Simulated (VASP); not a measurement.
## GeW: single point with PBE

Crystal: GeW.

```
Ge W
1.0
     5.00696    0.00000    0.00000
     0.00000    5.00696    0.00000
     0.00000    0.00000    5.00696
Ge W
4 4
Cartesian
  4.2390 4.2390 4.2390
  1.7355 3.2714 0.7680
  0.7680 1.7355 3.2714
  3.2714 0.7680 1.7355
  0.6865 0.6865 0.6865
  3.1899 1.8170 4.3205
  4.3205 3.1899 1.8170
  1.8170 4.3205 3.1899
```

```
Program                : VASP 6.6.1
Task                   : single point
Functional             : PBE
Potentials or basis    : VASP PAW PBE potentials, release 64 (Ge_d, W_sv)
Cutoff                 : 500 eV
k mesh                 : 4 × 4 × 4
Occupations            : gaussian, width 0.1 eV
Spin                   : no spin polarisation
Dipole correction      : no
Further INCAR settings : ALGO = Normal; EDIFF = 1e-06; NBANDS = 66
```

* Pressure: -0.1 GPa
* Largest force: 0.154 eV/Å
* Band gap on the k mesh: zero (bands 56 and 57 overlap by 1.46 eV)

Forces in eV/Å, atoms in the order of the input:
```
Ge   0.089  0.089  0.089
Ge   0.089 -0.089 -0.089
Ge  -0.089  0.089 -0.089
Ge  -0.089 -0.089  0.089
W   -0.039 -0.039 -0.039
W   -0.039  0.039  0.039
W    0.039 -0.039  0.039
W    0.039  0.039 -0.039
```

Levels at points of the mesh, in eV from the Fermi level:
```tsv
k point	band 53	band 54	band 55	band 56	band 57	band 58	band 59	band 60
(0.00, 0.00, 0.00)	-1.82	-1.82	-1.82	0.98	0.98	0.98	1.50	1.50
(0.50, 0.00, 0.00)	-1.86	-1.86	-0.74	-0.74	0.82	0.82	1.38	1.38
(0.50, 0.50, 0.00)	-1.23	-1.23	-0.73	-0.73	-0.48	-0.48	0.69	0.69
(0.50, 0.50, 0.50)	-0.07	-0.07	-0.07	-0.07	0.51	0.51	0.51	0.51
```

Wall time 88 s on 1 thread of Intel Xeon 8481C, on a shared host, peak memory 0.27 GiB.

Caveat: spin-orbit coupling is left out, which moves the levels of the heavy elements.
